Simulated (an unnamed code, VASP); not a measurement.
Tl: VASP beside the unnamed code

Contents of INCAR:

```
SYSTEM = Tl
PREC = Accurate
ENCUT = 600
EDIFF = 1E-6
ISMEAR = 0
SIGMA = 0.1
LREAL = .FALSE.
LASPH = .TRUE.
NELM = 80
ALGO = Normal
ISIF = 3
LWAVE = .FALSE.
LCHARG = .FALSE.
GGA = PE
IBRION = 2
NSW = 90
EDIFFG = -0.04
```

Contents of KPOINTS:

```
regular mesh
0
G
  4 4 4
  0 0 0
```

File POSCAR:

```
Tl
1.0
    0.0000000000      3.2492284846      3.2492284846
    3.2492284846      0.0000000000      3.2492284846
    3.2492284846      3.2492284846      0.0000000000
Tl
2
Direct
    0.5000000000      0.5000000000      0.5000000000
    0.7500000000      0.7500000000      0.7500000000
```

Input for the unnamed code:

```yaml
crystal:
  lattice:
    - [0.0, 3.2492284846, 3.2492284846]
    - [3.2492284846, 0.0, 3.2492284846]
    - [3.2492284846, 3.2492284846, 0.0]
  atoms:
    - { symbol: Tl, position: [0.5, 0.5, 0.5] }
    - { symbol: Tl, position: [0.75, 0.75, 0.75] }
basis:
  ecutwfc: 420
kpoints:
  mp_grid: { grid: [4, 4, 4] }
hamiltonian:
  xc: pbe
scf:
  occupations: { method: gaussian, width: 0.1 }
  lower_state_search: "off"
output:
  forces: true
  stress: true
  eigenvalues: true
relax:
  adjacent_minimum: "off"
  f_tol: 0.04
  max_steps: 70
  cell: { stress_tol: 0.4 }
```

Alike in both runs: task relaxation of cell and atoms; functional PBE; k mesh 4 × 4 × 4; occupations gaussian, width 0.1 eV; no spin polarisation.

```csv
,VASP,unnamed code
version,VASP 6.6.1,unnamed code
potentials or method,"VASP PAW PBE potentials, release 64 (Tl_d)","scalar-relativistic, plane waves, PAW"
plane-wave cutoff (eV),600,420
valence electrons in the cell,26,26
```

```tsv
	VASP	unnamed code	unnamed code less VASP
gap on the k mesh at the Fermi level, each at its own relaxed structure (eV)	none	none	-
relaxed volume (Å³/atom)	44.17	43.78	-0.398
relaxed length of the cell vector where the two differ most in proportion (Å)	4.999	4.984	-0.0151
```

A gap of «none» marks a metal or a gap that the smearing closes.

The k mesh is coarse, so the values compare programs but aren't converged. Spin-orbit coupling is off throughout. Noted on VASP's run: the volume moved by over 15 %.
